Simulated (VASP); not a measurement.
**ZrO2: single point with PBE**

Crystal: ZrO2.

```
Zr O
1.0
     0.00000    2.59561    2.52734
     2.59561    0.00000    2.52734
     2.59561    2.59561    0.00000
Zr O
1 2
Direct
  0.00000 0.00000 0.00000
  0.25000 0.25000 0.25000
  0.75000 0.75000 0.75000
```

This cell differs from its parent crystal: epitaxial xy strain +2.0%.

```yaml
Program: VASP 6.6.1
Task: single point
Functional: PBE
Potentials_or_basis: VASP PAW PBE potentials, release 64 (Zr_sv, O)
Cutoff: 600 eV
k_mesh: 6 × 6 × 6
Occupations: gaussian, width 0.01 eV
Spin: no spin polarisation
Dipole_correction: no
Further_INCAR_settings: ALGO = Normal; EDIFF = 1e-06; NBANDS = 19
```

The pressure is -3.8 GPa and the band gap on the k mesh is 2.95 eV (least direct gap 3.44 eV).

Stress tensor (GPa, compression positive):
```
-7.53  0.00  0.00
 0.00 -7.53  0.00
 0.00  0.00  3.56
```

Levels at points of the mesh, in eV from the valence-band top:
```
           k point  band 8  band 9  band 10  band 11  band 12  band 13  band 14  band 15  band 16  band 17
(0.00, 0.00, 0.00)   -5.22   -5.22    -0.82    -0.82    -0.48     2.95     3.16     6.16     8.77     8.78
(0.50, 0.00, 0.00)   -4.19   -2.66    -2.63    -1.82    -1.79     3.63     3.72     5.59     7.92     7.94
(0.50, 0.50, 0.00)   -3.29   -3.29    -1.73    -1.73     0.00     3.51     4.37     5.56     6.89     6.89
(0.50, 0.00, 0.50)   -3.36   -3.20    -1.84    -1.39    -0.28     3.43     4.40     5.23     6.66     6.86
```

Run time: 17 s on 1 thread of AMD EPYC 9R45 96-Core Processor (Zen 5) (shared host), peak memory 0.15 GiB.

Caveat: the cell differs from its parent crystal (epitaxial xy strain +2.0%); the cell stands under tension. A k mesh can miss the band edges.
